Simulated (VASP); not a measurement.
# MgO in VASP: further runs

The runs below take MgO through single point, with PBE+D3(BJ).

Everything below comes from runs of VASP 6.6.1. Logs are shortened: lines on timing, memory, paths and dates and some standing lists are left out, and cuts for length are marked.

### 1 The cell of the first run

The cell holds a slab with vacuum, 4 atoms: a = 3.294 Å, b = 3.294 Å, c = 17.500 Å, α = 90.00°, β = 90.00°, γ = 120.00°.

### 2 Single point, PBE+D3(BJ) (layers slid over each other)

File INCAR:

```
SYSTEM = MgO
PREC = Accurate
ENCUT = 520
EDIFF = 1E-6
ISMEAR = 0
SIGMA = 0.05
LREAL = .FALSE.
LASPH = .TRUE.
NELM = 120
ALGO = Normal
ISIF = 2
LWAVE = .FALSE.
LCHARG = .FALSE.
LDIPOL = .TRUE.
IDIPOL = 3
DIPOL = 0.5 0.5 0.367
GGA = PE
IVDW = 12
NBANDS = 16
GGA_COMPAT = .FALSE.
NELMDL = -8
```

File KPOINTS:

```
regular mesh
0
G
  9 9 1
  0 0 0
```

File POSCAR:

```
MgO
1.0
    3.2942177689      0.0000000000      0.0000000000
   -1.6471088845      2.8528762735      0.0000000000
    0.0000000000      0.0000000000     17.5000000000
Mg O
2 2
Direct
    0.3333333333      0.6666666667      0.2571428571
    0.3333333333      1.1666666667      0.4771428571
    0.6666666667      0.3333333333      0.2571428571
    0.0000000000      1.5000000000      0.4771428571
```

Potentials or basis: VASP PAW PBE potentials, release 64 (Mg, O).

Run with:

```sh
$ cat potpaw_PBE.64/Mg/POTCAR potpaw_PBE.64/O/POTCAR > POTCAR
$ mpirun -np 1 vasp_std > vasp.out
```

OUTCAR:

```text
SYSTEM = MgO
   PREC = Accurate
   ENCUT = 520
   EDIFF = 1E-6
   ISMEAR = 0
   LREAL = .FALSE.
   LASPH = .TRUE.
   NELM = 120
   ISIF = 2
   GGA = PE
   IVDW = 12
   NELMDL = -8
 IVDW          = 12

 ion  position               nearest neighbor table
   1  0.333  0.667  0.257-   3 1.90   3 1.90   3 1.90
   2  0.333  0.167  0.477-   4 1.90   4 1.90   4 1.90
   3  0.667  0.333  0.257-   1 1.90   1 1.90   1 1.90
   4  0.000  0.500  0.477-   2 1.90   2 1.90   2 1.90

  LATTYP: Found a hexagonal cell.
 ALAT       =     3.2942177689
 C/A-ratio  =     5.3123385361

  Lattice vectors:

 A1 = (   3.2942177689,   0.0000000000,   0.0000000000)
 A2 = (  -1.6471088845,   2.8528762735,   0.0000000000)
 A3 = (   0.0000000000,   0.0000000000,  17.5000000000)

Analysis of symmetry for initial positions (statically):
=====================================================================
 Subroutine PRICEL returns:
 Original cell was already a primitive cell.

 Routine SETGRP: Setting up the symmetry group for a
 hexagonal supercell.

 Subroutine GETGRP returns: Found  4 space group operations
 (whereof  2 operations were pure point group operations)
 out of a pool of 24 trial point group operations.

The static configuration has the point symmetry C_1h.
 The point group associated with its full space group is C_2h.

Analysis of symmetry for dynamics (positions and initial velocities):
=====================================================================
 Subroutine PRICEL returns:
 Original cell was already a primitive cell.

 Routine SETGRP: Setting up the symmetry group for a
 hexagonal supercell.

 Subroutine GETGRP returns: Found  4 space group operations
 (whereof  2 operations were pure point group operations)
 out of a pool of 24 trial point group operations.

The dynamic configuration has the point symmetry C_1h.
 The point group associated with its full space group is C_2h.

 Subroutine INISYM returns: Found  4 space group operations
 (whereof  2 operations are pure point group operations),
 and found     1 'primitive' translations

----------------------------------------------------------------------------------------

                                     Primitive cell

  volume of cell :     164.4649

  direct lattice vectors                    reciprocal lattice vectors
     3.294217769  0.000000000  0.000000000     0.303562202  0.175261719  0.000000000
    -1.647108884  2.852876274  0.000000000     0.000000000  0.350523438  0.000000000
     0.000000000  0.000000000 17.500000000     0.000000000  0.000000000  0.057142857

  length of vectors
     3.294217769  3.294217769 17.500000000     0.350523438  0.350523438  0.057142857

  position of ions in fractional coordinates (direct lattice)
     0.333333333  0.666666667  0.257142857
     0.333333333  0.166666667  0.477142857
     0.666666667  0.333333333  0.257142857
     0.000000000  0.500000000  0.477142857

  ion indices of the primitive-cell ions
   primitive index   ion index
                 1           1
                 2           2
                 3           3
                 4           4

----------------------------------------------------------------------------------------

 KPOINTS: regular mesh

Automatic generation of k-mesh.
 Grid dimensions read from file:
 generate k-points for:    9    9    1

 Generating k-lattice:

  Cartesian coordinates                     Fractional coordinates (reciprocal lattice)
     0.033729134  0.019473524  0.000000000     0.111111111  0.000000000  0.000000000
     0.000000000  0.038947049  0.000000000     0.000000000  0.111111111  0.000000000
     0.000000000  0.000000000  0.057142857     0.000000000  0.000000000  1.000000000

  Length of vectors
     0.038947049  0.038947049  0.057142857

  Shift w.r.t. Gamma in fractional coordinates (k-lattice)
     0.000000000  0.000000000  0.000000000

 Subroutine IBZKPT returns following result:
 ===========================================

 Found     25 irreducible k-points:

 Following reciprocal coordinates:
            Coordinates               Weight
  0.000000  0.000000  0.000000      1.000000
  0.111111  0.000000  0.000000      2.000000
  0.000000  0.111111  0.000000      4.000000
  0.222222 -0.000000  0.000000      2.000000
  0.000000  0.222222  0.000000      4.000000
  0.333333 -0.000000  0.000000      2.000000
[... 16 lines left out ...]
 -0.222222 -0.444444  0.000000      4.000000
  0.444444  0.333333  0.000000      4.000000
   k-points           NKPTS =     25   k-points in BZ     NKDIM =     25   number of bands    NBANDS=     16
   number of dos      NEDOS =    301   number of ions     NIONS =      4
   total plane-waves  NPLWV = 109760
   dimension x,y,z NGX =    28 NGY =   28 NGZ =  140
   dimension x,y,z NGXF=    56 NGYF=   56 NGZF=  280
   ions per type =               2   2
   NGX,Y,Z   is equivalent  to a cutoff of  14.13, 14.13, 13.30 a.u.
   NGXF,Y,Z  is equivalent  to a cutoff of  28.26, 28.26, 26.60 a.u.
 SYSTEM =  MgO
   PREC   = accura    normal or accurate (medium, high low for compatibility)
   ISTART =      0    job   : 0-new  1-cont  2-samecut
   ICHARG =      2    charge: 1-file 2-atom 10-const
   ISPIN  =      1    spin polarized calculation?
   LNONCOLLINEAR =      F non collinear calculations
   LSORBIT =      F    spin-orbit coupling
   LASPH  =      T    aspherical Exc in radial PAW
   ENCUT  =  520.0 eV  38.22 Ry    6.18 a.u.   6.13  6.13 32.54*2*pi/ulx,y,z
   NELM   =    120;   NELMIN=  2; NELMDL= -8     # of ELM steps
   EDIFF  = 0.1E-05   stopping-criterion for ELM
   LREAL  =      F    real-space projection
   EDIFFG = 0.1E-04   stopping-criterion for IOM
   NSW    =      0    number of steps for IOM
   IBRION =     -1    ionic relax: 0-MD 1-quasi-New 2-CG
   NFREE  =      0    steps in history (QN), initial steepest desc. (CG)
   ISIF   =      2    stress and relaxation
   ISYM   =      2    0-nonsym 1-usesym 2-fastsym
   POTIM  = 0.5000    time-step for ionic-motion
   TEBEG  =    0.0;   TEEND  =   0.0 temperature during run
   PSTRESS=    0.0 pullay stress
   NELECT =      16.0000    total number of electrons
   NUPDOWN=      -1.0000    fix difference up-down
   EMIN   =  10.00;   EMAX   =-10.00  energy-range for DOS
   EFERMI =   0.00;   METHOD = LEGACY
   ISMEAR =     0;   SIGMA  =   0.05  broadening in eV -4-tet -1-fermi 0-gaus
   EFERMI_NEDOS =   21; number of points for ismear=-14 and -15
   IALGO  =     38    algorithm
   IMIX   =      4    mixing-type and parameters
     AMIX     =   0.40;   BMIX     =  1.00
     AMIX_MAG =   1.60;   BMIX_MAG =  1.00
  volume/ion in A,a.u.               =      41.12       277.47
  Fermi-wavevector in a.u.,A,eV,Ry     =   0.752934  1.422839  7.713279  0.566910
  Thomas-Fermi vector in A             =   1.850259
   LORBIT       =      0    0 simple, 1 ext, 2 COOP (PROOUT), +10 PAW based schemes
   GGA     = PE    functional components
   LHFCALC =     F    Hartree Fock is set to
   AEXX    =    0.0000 exact exchange contribution
   IVDW    =    12    specifies the selected vdW correction
   LEPSILON=     F    determine dielectric tensor
   LRPA    =     F    only Hartree local field effects (RPA)
 non-spin polarized calculation
 Gauss-broadening in eV      SIGMA  =   0.05
  energy-cutoff  :      520.00
  volume of cell :      164.46
 maximum number of plane-waves:      4470
 NGX is ok and might be reduce to    28
   NGX = 13   NGY = 13   NGZ = 65

 dipolmoment           0.000000      0.000000     -0.000000 electrons x Angstroem

 number of electron      15.9999999 magnetization

 dipolmoment           0.000000      0.000000      0.000000 electrons x Angstroem

 Free energy of the ion-electron system (eV)
  ---------------------------------------------------
  ext. energy  EPLUGINS =         0.00000000
  ---------------------------------------------------
  free energy    TOTEN  =       -21.99113085 eV

  energy without entropy =      -21.99113085  energy(sigma->0) =      -21.99113085

 E-fermi :  -3.3091     XC(G=0):  -3.8060

 val. band max:       -3.5821005317   @ k =   0.3333   0.3333   0.0000
 cond. band min:      -0.6566544848   @ k =   0.0000   0.0000   0.0000
 fundamental gap:      2.9254460469
 Fermi energy:        -3.3091134239

 k-point     1 :       0.0000    0.0000    0.0000
  band No.  band energies     occupation
      1     -19.0292      2.00000
      2     -19.0018      2.00000
      3      -4.9473      2.00000
      4      -4.3316      2.00000
      5      -3.9969      2.00000
      6      -3.9945      2.00000
[... 8 lines left out ...]
     15       4.9205      0.00000
     16       7.6577      0.00000

 k-point     2 :       0.1111    0.0000    0.0000
  band No.  band energies     occupation
      1     -18.9824      2.00000
      2     -18.9564      2.00000
      3      -4.8526      2.00000
      4      -4.3604      2.00000
      5      -4.3176      2.00000
      6      -4.1995      2.00000
[... 8 lines left out ...]
     15       5.1374      0.00000
     16       7.8520      0.00000

 k-point     3 :       0.0000    0.1111    0.0000
  band No.  band energies     occupation
      1     -18.9824      2.00000
      2     -18.9563      2.00000
      3      -4.8527      2.00000
      4      -4.3515      2.00000
      5      -4.3253      2.00000
      6      -4.2009      2.00000
[... 8 lines left out ...]
     15       5.1377      0.00000
     16       7.8591      0.00000
[... 362 lines left out ...]
 k-point    23 :      -0.2222   -0.4444    0.0000
  band No.  band energies     occupation
      1     -18.5838      2.00000
      2     -18.5702      2.00000
      3      -5.7016      2.00000
      4      -5.6083      2.00000
      5      -4.8262      2.00000
      6      -4.7854      2.00000
[... 8 lines left out ...]
     15       6.3872      0.00000
     16       6.9173      0.00000

 k-point    24 :       0.4444    0.3333    0.0000
  band No.  band energies     occupation
      1     -18.5834      2.00000
      2     -18.5707      2.00000
      3      -5.7020      2.00000
      4      -5.6092      2.00000
      5      -4.8298      2.00000
      6      -4.7811      2.00000
[... 8 lines left out ...]
     15       6.3548      0.00000
     16       6.7618      0.00000

 [... further k-points ...]

------------------------ aborting loop because EDIFF is reached ----------------------------------------

 vacuum level on the upper side and lower side of the slab       (xc-potential included)        -0.100        -0.100

 Edisp (eV)   -0.44272

 E8    (eV) :    -0.1796

  FORCE on cell =-STRESS in cart. coord.  units (eV):
  Direction    XX          YY          ZZ          XY          YZ          ZX
  --------------------------------------------------------------------------------------
  -------------------------------------------------------------------------------------
  Total      -0.13028    -0.07768    -0.50032    -0.04555     0.11664     0.20203
  in kB      -1.26916    -0.75674    -4.87402    -0.44377     1.13628     1.96809
  external pressure =       -2.30 kB  Pullay stress =        0.00 kB

 VOLUME and BASIS-vectors are now :
 -----------------------------------------------------------------------------
  energy-cutoff  :      520.00
  volume of cell :      164.46
      direct lattice vectors                 reciprocal lattice vectors
     3.294217769  0.000000000  0.000000000     0.303562202  0.175261719  0.000000000
    -1.647108884  2.852876274  0.000000000     0.000000000  0.350523438  0.000000000
     0.000000000  0.000000000 17.500000000     0.000000000  0.000000000  0.057142857

 POSITION                                       TOTAL-FORCE (eV/Angst)
 -----------------------------------------------------------------------------------
     -0.00000      1.90192      4.50000        -0.014537     -0.008393      0.123795
      0.82355      0.47548      8.35000         0.014537      0.008393     -0.123795
      1.64711      0.95096      4.50000        -0.037849     -0.021852     -0.006650
     -0.82355      1.42644      8.35000         0.037849      0.021852      0.006650
 -----------------------------------------------------------------------------------
    total drift:                               -0.000000      0.000000      0.000048

  FREE ENERGIE OF THE ION-ELECTRON SYSTEM (eV)
  ---------------------------------------------------
  free  energy   TOTEN  =       -22.4338522417 eV

  energy  without entropy=      -22.4338522417  energy(sigma->0) =      -22.43385224

 vacuum level on the upper side and lower side of the slab         1.797         1.797
```

It used 150 s of CPU time on 1 thread of Intel Xeon 8481C (shared host).

What came out:

* Free energy: -22.4339 eV
* Largest force: 0.125 eV/Å
* Band gap on the k mesh: 2.93 eV (least direct gap 3.33 eV)
* Dispersion energy per atom: -0.111 eV

Forces on the atoms (eV/Å):
```
Mg  -0.015 -0.008  0.124
Mg   0.015  0.008 -0.124
O   -0.038 -0.022 -0.007
O    0.038  0.022  0.007
```

Caveat: the cell differs from its parent crystal (layers slid over each other).

### 3 Single point, PBE+D3(BJ)

File INCAR:

```
SYSTEM = MgO
PREC = Accurate ; ENCUT = 520
EDIFF = 1E-6 ; ISMEAR = -5
SIGMA = 0.05 ; LREAL = .FALSE.
LASPH = .TRUE. ; NELM = 120
ALGO = Normal ; ISIF = 2
LWAVE = .FALSE. ; LCHARG = .TRUE.
LDIPOL = .TRUE. ; IDIPOL = 3
DIPOL = 0.5 0.5 0.367 ; GGA = PE
IVDW = 12 ; LELF = .TRUE.
LVHAR = .TRUE. ; LVACPOTAV = .TRUE.
NBANDS = 16 ; GGA_COMPAT = .FALSE.
NELMDL = -8
```

KPOINTS is that of step 2.

POSCAR is that of step 2.

Potentials or basis: VASP PAW PBE potentials, release 64 (Mg, O).

Run with:

```sh
$ cat potpaw_PBE.64/Mg/POTCAR potpaw_PBE.64/O/POTCAR > POTCAR
$ mpirun -np 1 vasp_std > vasp.out
```

OUTCAR:

```text
SYSTEM = MgO
   PREC = Accurate
   ENCUT = 520
   EDIFF = 1E-6
   ISMEAR = -5
   LREAL = .FALSE.
   LASPH = .TRUE.
   NELM = 120
   ISIF = 2
   GGA = PE
   IVDW = 12
   NELMDL = -8
 IVDW          = 12

 ion  position               nearest neighbor table
   1  0.333  0.667  0.257-   3 1.90   3 1.90   3 1.90
   2  0.333  0.167  0.477-   4 1.90   4 1.90   4 1.90
   3  0.667  0.333  0.257-   1 1.90   1 1.90   1 1.90
   4  0.000  0.500  0.477-   2 1.90   2 1.90   2 1.90

  LATTYP: Found a hexagonal cell.
 ALAT       =     3.2942177689
[... 667 lines left out ...]
  --------------------------------------------------------------------------------------
  -------------------------------------------------------------------------------------
  Total      -0.13028    -0.07768    -0.50032    -0.04555     0.11664     0.20203
  in kB      -1.26916    -0.75674    -4.87402    -0.44377     1.13628     1.96809
  external pressure =       -2.30 kB  Pullay stress =        0.00 kB

 VOLUME and BASIS-vectors are now :
 -----------------------------------------------------------------------------
  energy-cutoff  :      520.00
  volume of cell :      164.46
      direct lattice vectors                 reciprocal lattice vectors
     3.294217769  0.000000000  0.000000000     0.303562202  0.175261719  0.000000000
    -1.647108884  2.852876274  0.000000000     0.000000000  0.350523438  0.000000000
     0.000000000  0.000000000 17.500000000     0.000000000  0.000000000  0.057142857

 POSITION                                       TOTAL-FORCE (eV/Angst)
 -----------------------------------------------------------------------------------
     -0.00000      1.90192      4.50000        -0.014537     -0.008393      0.123795
      0.82355      0.47548      8.35000         0.014537      0.008393     -0.123795
      1.64711      0.95096      4.50000        -0.037849     -0.021852     -0.006650
     -0.82355      1.42644      8.35000         0.037849      0.021852      0.006650
 -----------------------------------------------------------------------------------
    total drift:                               -0.000000      0.000000      0.000048

  FREE ENERGIE OF THE ION-ELECTRON SYSTEM (eV)
  ---------------------------------------------------
  free  energy   TOTEN  =       -22.4338522417 eV

  energy  without entropy=      -22.4338522417  energy(sigma->0) =      -22.43385224

 vacuum level on the upper side and lower side of the slab         1.879         1.879
```

stdout:

```text
POSCAR found type information on POSCAR MgO
 POSCAR found :  2 types and       4 ions
 scaLAPACK will be used
 LDA part: xc-table for (Slater+PW92), standard interpolation
 POSCAR, INCAR and KPOINTS ok, starting setup
 FFT: planning ... GRIDC
 FFT: planning ... GRID_SOFT
 FFT: planning ... GRID
 WAVECAR not read
 entering main loop
 -----------------------------------------------------------------------------
|                                                                             |
|           W    W    AA    RRRRR   N    N  II  N    N   GGGG   !!!           |
|           W    W   A  A   R    R  NN   N  II  NN   N  G    G  !!!           |
|           W    W  A    A  R    R  N N  N  II  N N  N  G       !!!           |
|           W WW W  AAAAAA  RRRRR   N  N N  II  N  N N  G  GGG   !            |
|           WW  WW  A    A  R   R   N   NN  II  N   NN  G    G                |
|           W    W  A    A  R    R  N    N  II  N    N   GGGG   !!!           |
|                                                                             |
|     Did not find any points to average over, which means that no vacuum     |
|     field-free region was found. Please increase the size of  your cell     |
|     in the dimension of the dipole correction to obtain accurate            |
|     workfunction values.                                                    |
|                                                                             |
 -----------------------------------------------------------------------------
```

Wall time 2.3 min (1 thread of Intel Xeon (Emerald Rapids), shared host); peak memory 0.34 GiB.

Results:

```
Free energy                : -22.4339 eV
Largest force              : 0.125 eV/Å
Band gap on the k mesh     : 2.93 eV (least direct gap 3.33 eV)
Dispersion energy per atom : -0.111 eV
```

Forces in eV/Å, atoms in the order of the input:
```
Mg  -0.015 -0.008  0.124
Mg   0.015  0.008 -0.124
O   -0.038 -0.022 -0.007
O    0.038  0.022  0.007
```
